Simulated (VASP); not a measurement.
# HC18 in VASP: single point with PBE+D3(BJ)

Aim: the single point of HC18 with PBE+D3(BJ).

Program: VASP 6.6.1. These are calculated values, not measurements. Logs are shortened: lines on timing, memory, paths and dates and some standing lists are left out, and cuts for length are marked.

## 1. The cell of the first run

The cell holds a slab with vacuum, 19 atoms: a = 7.398 Å, b = 7.398 Å, c = 11.000 Å, α = 90.00°, β = 90.00°, γ = 120.00°.

## 2. Single point, PBE+D3(BJ), collinear spin

INCAR

```
ALGO = Normal
EDIFF = 1E-6
ENCUT = 520
GGA = PE
ISIF = 2
ISMEAR = -1
ISPIN = 2
IVDW = 12
LASPH = T
LCHARG = F
LORBIT = 11
LREAL = Auto
LWAVE = F
MAGMOM = 0 0 0 0 0 0 0 0 0 0 0 0 0 0 0 0 0 0 1
NBANDS = 56
NELM = 150
PREC = Accurate
SIGMA = 0.02
```

KPOINTS

```
k-points
0
Gamma
  2 2 1
```

POSCAR

```
HC18
1.0
    7.3980000000      0.0000000000      0.0000000000
   -3.6990000000      6.4068560000      0.0000000000
    0.0000000000      0.0000000000     11.0000000000
C H
18 1
Direct
   -0.0008529622      0.0004838567      0.0809727273
    0.2092572733      0.1140809158      0.0672272727
   -0.0164014128      0.3277270474      0.0723090909
    0.2183626443      0.4429161511      0.1143454545
   -0.0045081729      0.6613540245      0.1079818182
    0.2249440801      0.7931971625      0.1036818182
    0.3324218013      0.0093961843      0.0836272727
    0.5590685236      0.1168123648      0.0828181818
    0.3311726017      0.3328777797      0.0769818182
    0.5461994934      0.4423854696      0.0839000000
    0.3315644457      0.6837831223      0.1063363636
    0.5623196066      0.7933064205      0.0982272727
    0.6784369180      0.0054004648      0.0712727273
    0.8780123448      0.0958192287      0.0652181818
    0.6624976491      0.3245897832      0.0746090909
    0.8820831075      0.4317250146      0.0920818182
    0.6702421912      0.6723578616      0.1070454545
    0.8777505355      0.7737492461      0.0984181818
    0.1832628997      0.4068610251      0.2063363636
```

Potentials or basis: VASP PAW PBE potentials, release 64 (C, H).

Started as:

```bash
$ cat potpaw_PBE.64/C/POTCAR potpaw_PBE.64/H/POTCAR > POTCAR
$ mpirun -np 1 vasp_std > vasp.out
```

OUTCAR:

```text
EDIFF = 1E-6
   ENCUT = 520
   GGA = PE
   ISIF = 2
   ISMEAR = -1
   ISPIN = 2
   IVDW = 12
   LASPH = T
   LORBIT = 11
   LREAL = Auto
   NELM = 150
   PREC = Accurate
 IVDW          = 12

 ion  position               nearest neighbor table
   1  0.999  0.000  0.081-   2 1.36  14 1.40  18 1.47
   2  0.209  0.114  0.067-   1 1.36   9 1.41   7 1.47
   3  0.984  0.328  0.072-  16 1.33  14 1.49   4 1.57
   4  0.218  0.443  0.114-  19 1.05   9 1.49  11 1.55   3 1.57
   5  0.995  0.661  0.108-   6 1.48  18 1.48  16 1.48
   6  0.225  0.793  0.104-  11 1.38   7 1.40   5 1.48
   7  0.332  0.009  0.084-   6 1.40   8 1.45   2 1.47
   8  0.559  0.117  0.083-  15 1.33   7 1.45  13 1.48
   9  0.331  0.333  0.077-  10 1.38   2 1.41   4 1.49
  10  0.546  0.442  0.084-   9 1.38  17 1.50  15 1.50
  11  0.332  0.684  0.106-   6 1.38  12 1.48   4 1.55
  12  0.562  0.793  0.098-  13 1.39  17 1.47  11 1.48
  13  0.678  0.005  0.071-  14 1.28  12 1.39   8 1.48
  14  0.878  0.096  0.065-  13 1.28   1 1.40   3 1.49
  15  0.662  0.325  0.075-   8 1.33  16 1.42  10 1.50
  16  0.882  0.432  0.092-   3 1.33  15 1.42   5 1.48
  17  0.670  0.672  0.107-  18 1.33  12 1.47  10 1.50
  18  0.878  0.774  0.098-  17 1.33   1 1.47   5 1.48
  19  0.183  0.407  0.206-   4 1.05

  LATTYP: Found a hexagonal cell.
 ALAT       =     7.3980000000
 C/A-ratio  =     1.4868883482

  Lattice vectors:

 A1 = (   7.3980000000,   0.0000000000,   0.0000000000)
 A2 = (  -3.6990000000,   6.4068560000,   0.0000000000)
 A3 = (   0.0000000000,   0.0000000000,  11.0000000000)

Analysis of symmetry for initial positions (statically):
=====================================================================
 Subroutine PRICEL returns:
 Original cell was already a primitive cell.

 Routine SETGRP: Setting up the symmetry group for a
 hexagonal supercell.

 Subroutine GETGRP returns: Found  1 space group operations
 (whereof  1 operations were pure point group operations)
 out of a pool of 24 trial point group operations.

The static configuration has the point symmetry C_1 .

Analysis of symmetry for dynamics (positions and initial velocities):
=====================================================================
 Subroutine PRICEL returns:
 Original cell was already a primitive cell.

 Routine SETGRP: Setting up the symmetry group for a
 hexagonal supercell.

 Subroutine GETGRP returns: Found  1 space group operations
[... 168 lines left out ...]
 number of electron      72.9999998 magnetization       0.9999960

 Free energy of the ion-electron system (eV)
  ---------------------------------------------------
  ext. energy  EPLUGINS =         0.00000000
  ---------------------------------------------------
  free energy    TOTEN  =      -164.88146336 eV

  energy without entropy =     -164.88141926  energy(sigma->0) =     -164.88144131

 E-fermi :  -1.3960     XC(G=0):  -3.9880

 val. band max:       -1.5495381245   @ k =   0.0000   0.5000   0.0000
 cond. band min:      -1.2434922807   @ k =   0.0000   0.0000   0.0000
 fundamental gap:      0.3060458438
 Fermi energy:        -1.3959784666

 spin component 1

 k-point     1 :       0.0000    0.0000    0.0000
  band No.  band energies     occupation
      1     -20.9954      1.00000
      2     -18.8063      1.00000
      3     -18.7094      1.00000
      4     -18.3717      1.00000
      5     -18.2160      1.00000
      6     -18.1331      1.00000
[... 193 lines left out ...]
     47       4.2079      0.00000
     48       4.3393      0.00000
 Fermi energy:        -1.3959784666

 spin component 2

 k-point     1 :       0.0000    0.0000    0.0000
  band No.  band energies     occupation
      1     -20.9357      1.00000
      2     -18.7712      1.00000
      3     -18.6491      1.00000
      4     -18.2930      1.00000
      5     -18.1604      1.00000
      6     -18.0499      1.00000
[... 193 lines left out ...]
     47       4.3030      0.00000
     48       4.4691      0.00000
 [bands above 48 left out]

------------------------ aborting loop because EDIFF is reached ----------------------------------------

 Edisp (eV)   -1.63881

 E8    (eV) :    -0.5055

  FORCE on cell =-STRESS in cart. coord.  units (eV):
  Direction    XX          YY          ZZ          XY          YZ          ZX
  --------------------------------------------------------------------------------------
  -------------------------------------------------------------------------------------
  Total       8.28018     3.89734     1.09672     3.47657    -2.40663    -1.52783
  in kB      25.44477    11.97642     3.37020    10.68340    -7.39551    -4.69499
  external pressure =       13.60 kB  Pullay stress =        0.00 kB

 VOLUME and BASIS-vectors are now :
 -----------------------------------------------------------------------------
  energy-cutoff  :      520.00
  volume of cell :      521.38
      direct lattice vectors                 reciprocal lattice vectors
     7.398000000  0.000000000  0.000000000     0.135171668  0.078041398  0.000000000
    -3.699000000  6.406856000  0.000000000     0.000000000  0.156082796  0.000000000
     0.000000000  0.000000000 11.000000000     0.000000000  0.000000000  0.090909091

 POSITION                                       TOTAL-FORCE (eV/Angst)
 -----------------------------------------------------------------------------------
      7.38990      0.00310      0.89070        -2.014425     -2.773560     -0.306984
      1.12610      0.73090      0.73950         4.997713      0.063215      1.210267
      6.06440      2.09970      0.79540         3.957814     -1.136702      0.595501
     -0.02290      2.83770      1.25780        -1.734564      0.758365     -2.193623
      4.91830      4.23720      1.18780        -0.766607      1.533732     -0.891973
     -1.26990      5.08190      1.14050        -1.527828     -2.706712     -0.395349
[... 11 lines left out ...]
      3.63150      4.95730      1.08260         5.301680      1.417325      0.333720
     -0.14920      2.60670      2.26970         0.139289     -0.315705      2.564753
 -----------------------------------------------------------------------------------
    total drift:                               -0.002236     -0.002720      0.012058

  FREE ENERGIE OF THE ION-ELECTRON SYSTEM (eV)
  ---------------------------------------------------
  free  energy   TOTEN  =      -166.5202709863 eV

  energy  without entropy=     -166.5202268943  energy(sigma->0) =     -166.52024894

 total charge

# of ion       s       p       d       tot
------------------------------------------
    1        0.870   1.827   0.000   2.697
    2        0.868   1.811   0.000   2.679
    3        0.865   1.738   0.000   2.603
    4        0.833   1.782   0.000   2.615
    5        0.842   1.690   0.000   2.532
    6        0.864   1.791   0.000   2.655
[... 11 lines left out ...]
   18        0.868   1.790   0.000   2.658
   19        0.679   0.060   0.000   0.739
--------------------------------------------------
tot         16.228  32.180   0.000  48.408

 magnetization (x)

# of ion       s       p       d       tot
------------------------------------------
    1        0.007   0.101   0.000   0.108
    2       -0.005  -0.047   0.000  -0.052
    3        0.009   0.124   0.000   0.133
    4       -0.003  -0.005   0.000  -0.008
    5        0.010   0.132   0.000   0.142
    6       -0.005  -0.046   0.000  -0.051
[... 11 lines left out ...]
   18       -0.004  -0.034   0.000  -0.038
   19        0.036  -0.000   0.000   0.036
--------------------------------------------------
tot          0.058   0.476   0.000   0.534
```

It took 9.6 min on 1 thread of Intel Xeon (Emerald Rapids), shared host; peak memory 0.79 GiB.

Results:

```yaml
Free_energy: -166.5203 eV
Largest_force: 7.819 eV/Å
Band_gap_on_the_k_mesh: 0.31 eV (least direct gap 0.40 eV)
Net_moment: 1.00 μB per cell
Site_moments: C +0.11, -0.05, +0.13, -0.01, +0.14, +0.06, -0.03, +0.09, -0.06, +0.04, -0.04 (each value once); H +0.04 μB
Valence_electrons_inside_the_program's_atomic_spheres: C 2.70, 2.68, 2.60, 2.62, 2.53, 2.65, 2.61, 2.67, 2.58, 2.56, 2.77, 2.76, 2.69, 2.66 (each value once); H 0.74
Dispersion_energy_per_atom: -0.086 eV
```

Forces on the atoms (eV/Å):
```
C   -2.014 -2.774 -0.307
C    4.998  0.063  1.210
C    3.958 -1.137  0.596
C   -1.735  0.758 -2.194
C   -0.767  1.534 -0.892
C   -1.528 -2.707 -0.395
C   -0.344  0.484 -0.185
C   -0.539 -3.107 -1.616
C   -0.630  1.388  0.108
C    2.184  0.071  0.420
C    3.698 -0.438 -0.339
C   -1.129 -3.890 -0.045
C   -7.137 -2.621  1.824
C    3.856  6.501  0.014
C   -2.212  4.189  1.180
C   -1.519  2.800 -0.810
C   -4.580 -2.218 -1.467
C    5.302  1.417  0.334
H    0.139 -0.316  2.565
```

Levels at points of the mesh, in eV from the valence-band top:
Spin up:
```tsv
k point	band 34	band 35	band 36	band 37	band 38	band 39	band 40	band 41
(0.00, 0.00, 0.00)	-2.55	-1.63	-0.24	-0.13	0.31	2.34	3.22	4.25
(0.50, 0.00, 0.00)	-2.52	-2.31	-2.12	-0.07	1.73	2.15	2.61	2.79
(0.00, 0.50, 0.00)	-2.64	-2.31	-2.01	0.00	1.69	2.27	2.68	2.90
(0.50, 0.50, 0.00)	-2.68	-2.55	-2.13	-0.07	2.13	2.24	2.54	2.70
```
Spin down:
```tsv
k point	band 32	band 33	band 34	band 35	band 36	band 37	band 38	band 39	band 40	band 41
(0.00, 0.00, 0.00)	-4.09	-2.89	-2.50	-1.50	-0.09	0.38	0.49	2.54	3.31	4.39
(0.50, 0.00, 0.00)	-3.40	-2.72	-2.32	-2.16	-1.99	0.50	1.86	2.34	2.80	2.89
(0.00, 0.50, 0.00)	-3.59	-2.75	-2.48	-2.12	-1.87	0.52	1.83	2.45	2.86	3.01
(0.50, 0.50, 0.00)	-3.55	-2.69	-2.54	-2.41	-2.02	0.58	2.24	2.33	2.70	2.86
```

Caveat: the k points lie up to 0.49 Å⁻¹ apart; the atoms stand as in a frame of molecular dynamics; there is no dipole correction, which matters where the two faces differ.
